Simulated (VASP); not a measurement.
# CrCd3S4 (P1) in VASP: further runs

The runs below take CrCd3S4 through single point, with PBE.

Everything below comes from runs of VASP 6.6.1. Logs are shortened: lines on timing, memory, paths and dates and some standing lists are left out, and cuts for length are marked.

## Step 1: The cell of the first run

The typed cell holds 8 atoms: a = 5.810 Å, b = 5.810 Å, c = 5.810 Å, α = 90.00°, β = 90.00°, γ = 90.00°.

## Step 2: Single point, PBE, collinear spin, ferromagnetic start

INCAR

```
PREC = Accurate ; ENCUT = 400
EDIFF = 1E-6 ; ISMEAR = 0
SIGMA = 0.01 ; LREAL = F
LASPH = T ; NELM = 200
ALGO = Normal ; ISIF = 2
LWAVE = F ; LCHARG = T
ISPIN = 2 ; MAGMOM = 3 0 0 0 0 0 0 0
LORBIT = 11 ; LMAXMIX = 4
GGA = PE ; LELF = T
LVHAR = T ; NBANDS = 50
GGA_COMPAT = F
```

KPOINTS

```
regular mesh
0
Gamma
  3 3 3
```

POSCAR

```
CrCd3S4
1.0
    5.8100000000      0.0000000000      0.0000000000
    0.0000000000      5.8100000000      0.0000000000
    0.0000000000      0.0000000000      5.8100000000
Cr S Cd
1 4 3
Direct
    0.9980368900      0.0065286900      0.0097648700
    0.2633747200      0.2478537400      0.2598569200
    0.2518729900      0.7390465200      0.7580656900
    0.7547382300      0.2595006400      0.7563521900
    0.7369558100      0.7482439800      0.2541840900
    0.0000249800      0.5074379500      0.4961157200
    0.4953755400      0.9921892200      0.5102339400
    0.5001506400      0.4928554600      0.9930396900
```

Potentials or basis: VASP PAW PBE potentials, release 64 (Cr_pv, S, Cd).

On the command line:

```console
> cat potpaw_PBE.64/Cr_pv/POTCAR potpaw_PBE.64/S/POTCAR potpaw_PBE.64/Cd/POTCAR > POTCAR
> mpirun -np 1 vasp_std > vasp.out
```

OUTCAR:

```text
PREC = Accurate
   ENCUT = 400
   EDIFF = 1E-6
   ISMEAR = 0
   LREAL = F
   LASPH = T
   NELM = 200
   ISIF = 2
   ISPIN = 2
   LORBIT = 11
   GGA = PE

 ion  position               nearest neighbor table
   1  0.998  0.007  0.010-   4 2.52   2 2.54   5 2.56   3 2.59
   2  0.263  0.248  0.260-   7 2.48   8 2.51   1 2.54   6 2.55
   3  0.252  0.739  0.758-   8 2.45   7 2.50   6 2.50   1 2.59
   4  0.755  0.260  0.756-   8 2.43   1 2.52   6 2.53   7 2.59
   5  0.737  0.748  0.254-   7 2.49   6 2.50   8 2.53   1 2.56
   6  0.000  0.507  0.496-   3 2.50   5 2.50   4 2.53   2 2.55
   7  0.495  0.992  0.510-   2 2.48   5 2.49   3 2.50   4 2.59
   8  0.500  0.493  0.993-   4 2.43   3 2.45   2 2.51   5 2.53

  LATTYP: Found a simple cubic cell.
 ALAT       =     5.8100000000

  Lattice vectors:

 A1 = (   5.8100000000,   0.0000000000,   0.0000000000)
 A2 = (   0.0000000000,   5.8100000000,   0.0000000000)
 A3 = (   0.0000000000,   0.0000000000,   5.8100000000)

Analysis of symmetry for initial positions (statically):
=====================================================================
 Subroutine PRICEL returns:
 Original cell was already a primitive cell.

 Routine SETGRP: Setting up the symmetry group for a
 simple cubic supercell.

 Subroutine GETGRP returns: Found  1 space group operations
 (whereof  1 operations were pure point group operations)
 out of a pool of 48 trial point group operations.

The static configuration has the point symmetry C_1 .

Analysis of symmetry for dynamics (positions and initial velocities):
=====================================================================
 Subroutine PRICEL returns:
 Original cell was already a primitive cell.

 Routine SETGRP: Setting up the symmetry group for a
 simple cubic supercell.

 Subroutine GETGRP returns: Found  1 space group operations
 (whereof  1 operations were pure point group operations)
 out of a pool of 48 trial point group operations.

The dynamic configuration has the point symmetry C_1 .

Analysis of structural, dynamic, and magnetic symmetry:
=====================================================================
 Subroutine PRICEL returns:
 Original cell was already a primitive cell.

 Routine SETGRP: Setting up the symmetry group for a
 simple cubic supercell.

 Subroutine GETGRP returns: Found  1 space group operations
 (whereof  1 operations were pure point group operations)
 out of a pool of 48 trial point group operations.

The overall configuration has the point symmetry C_1 .

 Subroutine INISYM returns: Found  1 space group operations
 (whereof  1 operations are pure point group operations),
 and found     1 'primitive' translations

----------------------------------------------------------------------------------------

                                     Primitive cell

  volume of cell :     196.1229

  direct lattice vectors                    reciprocal lattice vectors
     5.810000000  0.000000000  0.000000000     0.172117040  0.000000000  0.000000000
     0.000000000  5.810000000  0.000000000     0.000000000  0.172117040  0.000000000
     0.000000000  0.000000000  5.810000000     0.000000000  0.000000000  0.172117040

  length of vectors
     5.810000000  5.810000000  5.810000000     0.172117040  0.172117040  0.172117040

  position of ions in fractional coordinates (direct lattice)
     0.998036890  0.006528690  0.009764870
     0.263374720  0.247853740  0.259856920
     0.251872990  0.739046520  0.758065690
     0.754738230  0.259500640  0.756352190
     0.736955810  0.748243980  0.254184090
     0.000024980  0.507437950  0.496115720
     0.495375540  0.992189220  0.510233940
     0.500150640  0.492855460  0.993039690

[... 48 lines left out ...]
  0.000000 -0.333333  0.333333      2.000000
  0.333333  0.333333  0.333333      2.000000
 -0.333333  0.333333  0.333333      2.000000
 -0.333333 -0.333333  0.333333      2.000000
  0.333333 -0.333333  0.333333      2.000000
   k-points           NKPTS =     14   k-points in BZ     NKDIM =     14   number of bands    NBANDS=     50
   number of dos      NEDOS =    301   number of ions     NIONS =      8
   total plane-waves  NPLWV =  64000
   dimension x,y,z NGX =    40 NGY =   40 NGZ =   40
   dimension x,y,z NGXF=    80 NGYF=   80 NGZF=   80
   ions per type =               1   4   3
   NGX,Y,Z   is equivalent  to a cutoff of  11.45, 11.45, 11.45 a.u.
   NGXF,Y,Z  is equivalent  to a cutoff of  22.89, 22.89, 22.89 a.u.
 SYSTEM =  unknown system
   PREC   = accura    normal or accurate (medium, high low for compatibility)
   ISTART =      0    job   : 0-new  1-cont  2-samecut
   ICHARG =      2    charge: 1-file 2-atom 10-const
   ISPIN  =      2    spin polarized calculation?
   LNONCOLLINEAR =      F non collinear calculations
   LSORBIT =      F    spin-orbit coupling
   LASPH  =      T    aspherical Exc in radial PAW
   ENCUT  =  400.0 eV  29.40 Ry    5.42 a.u.   9.47  9.47  9.47*2*pi/ulx,y,z
   NELM   =    200;   NELMIN=  2; NELMDL= -5     # of ELM steps
   EDIFF  = 0.1E-05   stopping-criterion for ELM
   LREAL  =      F    real-space projection
   EDIFFG = 0.1E-04   stopping-criterion for IOM
   NSW    =      0    number of steps for IOM
   IBRION =     -1    ionic relax: 0-MD 1-quasi-New 2-CG
   NFREE  =      0    steps in history (QN), initial steepest desc. (CG)
   ISIF   =      2    stress and relaxation
   ISYM   =      2    0-nonsym 1-usesym 2-fastsym
   POTIM  = 0.5000    time-step for ionic-motion
   TEBEG  =    0.0;   TEEND  =   0.0 temperature during run
   PSTRESS=    0.0 pullay stress
   NELECT =      72.0000    total number of electrons
   NUPDOWN=      -1.0000    fix difference up-down
   EMIN   =  10.00;   EMAX   =-10.00  energy-range for DOS
   EFERMI =   0.00;   METHOD = LEGACY
   ISMEAR =     0;   SIGMA  =   0.01  broadening in eV -4-tet -1-fermi 0-gaus
   EFERMI_NEDOS =   21; number of points for ismear=-14 and -15
   IALGO  =     38    algorithm
   IMIX   =      4    mixing-type and parameters
     AMIX     =   0.40;   BMIX     =  1.00
     AMIX_MAG =   1.60;   BMIX_MAG =  1.00
  volume/ion in A,a.u.               =      24.52       165.44
  Fermi-wavevector in a.u.,A,eV,Ry     =   1.172221  2.215177 18.695797  1.374102
  Thomas-Fermi vector in A             =   2.308653
   LORBIT       =     11    0 simple, 1 ext, 2 COOP (PROOUT), +10 PAW based schemes
   GGA     = PE    functional components
   LHFCALC =     F    Hartree Fock is set to
   AEXX    =    0.0000 exact exchange contribution
   IVDW    =     0    specifies the selected vdW correction
   LEPSILON=     F    determine dielectric tensor
   LRPA    =     F    only Hartree local field effects (RPA)
 spin polarized calculation
 Gauss-broadening in eV      SIGMA  =   0.01
  energy-cutoff  :      400.00
  volume of cell :      196.12
 maximum number of plane-waves:      3575
 NGX is ok and might be reduce to    40

 number of electron      72.0000018 magnetization       3.9999852

 Free energy of the ion-electron system (eV)
  ---------------------------------------------------
  ext. energy  EPLUGINS =         0.00000000
  ---------------------------------------------------
  free energy    TOTEN  =       -31.82729403 eV

  energy without entropy =      -31.82652560  energy(sigma->0) =      -31.82690982

 E-fermi :   2.6864     XC(G=0):  -9.1252

 val. band max:        2.6840612803   @ k =   0.3333   0.3333   0.3333
 cond. band min:       2.6887120458   @ k =  -0.3333  -0.3333   0.3333
 fundamental gap:      0.0046507656
 Fermi energy:         2.6864287262

 spin component 1

 k-point     1 :       0.0000    0.0000    0.0000
  band No.  band energies     occupation
      1     -41.3153      1.00000
      2     -41.2919      1.00000
      3     -41.2585      1.00000
      4     -10.6997      1.00000
      5     -10.1434      1.00000
      6     -10.0931      1.00000
[... 703 lines left out ...]
     47       8.5673      0.00000
     48       8.8725      0.00000
 Fermi energy:         2.6864287262

 spin component 2

 k-point     1 :       0.0000    0.0000    0.0000
  band No.  band energies     occupation
      1     -37.6495      1.00000
      2     -37.5927      1.00000
      3     -37.4984      1.00000
      4     -10.7098      1.00000
      5     -10.1658      1.00000
      6     -10.1227      1.00000
[... 703 lines left out ...]
     47       8.8737      0.00000
     48       9.1264      0.00000
 [bands above 48 left out]

------------------------ aborting loop because EDIFF is reached ----------------------------------------

  FORCE on cell =-STRESS in cart. coord.  units (eV):
  Direction    XX          YY          ZZ          XY          YZ          ZX
  --------------------------------------------------------------------------------------
  -------------------------------------------------------------------------------------
  Total        1.4686003      1.3736277      1.3965682     -1.1048509     -0.3395823     -0.2450930
  in kB       11.9973629     11.2215080     11.4089149     -9.0258033     -2.7741330     -2.0022258
  external PRESSURE =      11.5425953 kB  Pullay stress =       0.0000000 kB

 VOLUME and BASIS-vectors are now :
 -----------------------------------------------------------------------------
  energy-cutoff  :      400.00
  volume of cell :      196.12
      direct lattice vectors                 reciprocal lattice vectors
     5.810000000  0.000000000  0.000000000     0.172117040  0.000000000  0.000000000
     0.000000000  5.810000000  0.000000000     0.000000000  0.172117040  0.000000000
     0.000000000  0.000000000  5.810000000     0.000000000  0.000000000  0.172117040

 POSITION                                       TOTAL-FORCE (eV/Angst)
 -----------------------------------------------------------------------------------
      5.79859      0.03793      0.05673         0.040984     -0.091354      0.019318
      1.53021      1.44003      1.50977        -0.995067     -0.379831     -0.625530
      1.46338      4.29386      4.40436        -0.859487      0.983983      0.472828
      4.38503      1.50770      4.39441         0.710479     -1.144157      0.158928
      4.28171      4.34730      1.47681         0.860669      0.578854     -0.652104
      0.00015      2.94821      2.88243         0.033416     -0.147203     -0.121724
      2.87813      5.76462      2.96446         0.228327      0.161859      0.296555
      2.90588      2.86349      5.76956        -0.019321      0.037850      0.451729
 -----------------------------------------------------------------------------------
    total drift:                               -0.001363     -0.000224     -0.002664

  FREE ENERGIE OF THE ION-ELECTRON SYSTEM (eV)
  ---------------------------------------------------
  free  energy   TOTEN  =       -31.8272940288 eV

  energy  without entropy=      -31.8265256029  energy(sigma->0) =      -31.82690982

 total charge

# of ion       s       p       d       tot
------------------------------------------
    1        0.215   6.138   4.060  10.413
    2        1.324   2.395   0.000   3.719
    3        1.323   2.402   0.000   3.725
    4        1.324   2.398   0.000   3.721
    5        1.324   2.396   0.000   3.719
    6        0.430   0.330   9.558  10.318
    7        0.432   0.336   9.558  10.327
    8        0.440   0.360   9.559  10.359
--------------------------------------------------
tot          6.810  16.756  32.735  56.301

 magnetization (x)

# of ion       s       p       d       tot
------------------------------------------
    1        0.040   0.033   3.588   3.661
    2        0.001  -0.044   0.000  -0.043
    3        0.002  -0.033   0.000  -0.031
    4        0.001  -0.044   0.000  -0.043
    5        0.001  -0.040   0.000  -0.039
    6        0.010   0.005  -0.001   0.014
    7        0.010   0.005  -0.001   0.014
    8        0.010   0.005  -0.001   0.014
--------------------------------------------------
tot          0.073  -0.112   3.585   3.545
```

Run time: 5.3 min. Hardware: 1 thread of Intel Xeon Platinum 8259CL at 2.50GHz (Skylake/Cascade Lake), shared host; peak memory 0.37 GiB.

What came out:

```
Free energy                                           : -31.8273 eV
Pressure                                              : 1.2 GPa
Largest force                                         : 1.389 eV/Å
Band gap on the k mesh                                : zero (filled and empty bands overlap)
Net moment                                            : 4.00 μB per cell
Site moments                                          : Cr +3.66; S -0.04, -0.03 (each value once); Cd +0.01 μB
Valence electrons inside the program's atomic spheres : Cr 10.41; S 3.72, 3.73 (each value once); Cd 10.32, 10.33, 10.36
```

Forces on the atoms (eV/Å):
```
Cr   0.041 -0.091  0.019
S   -0.995 -0.380 -0.626
S   -0.859  0.984  0.473
S    0.710 -1.144  0.159
S    0.861  0.579 -0.652
Cd   0.033 -0.147 -0.122
Cd   0.228  0.162  0.297
Cd  -0.019  0.038  0.452
```

Caveat: the k points lie up to 0.36 Å⁻¹ apart; a cell with one magnetic atom can't hold antiferromagnetic order, which such compounds often take; forces of over 1 eV/Å act on the atoms, so gaps and moduli don't describe the material at rest. With open d or f shells a metallic result of PBE can be an artefact of self-interaction; +U or a hybrid may open a gap.

(Part 1 of 2 ends here.)
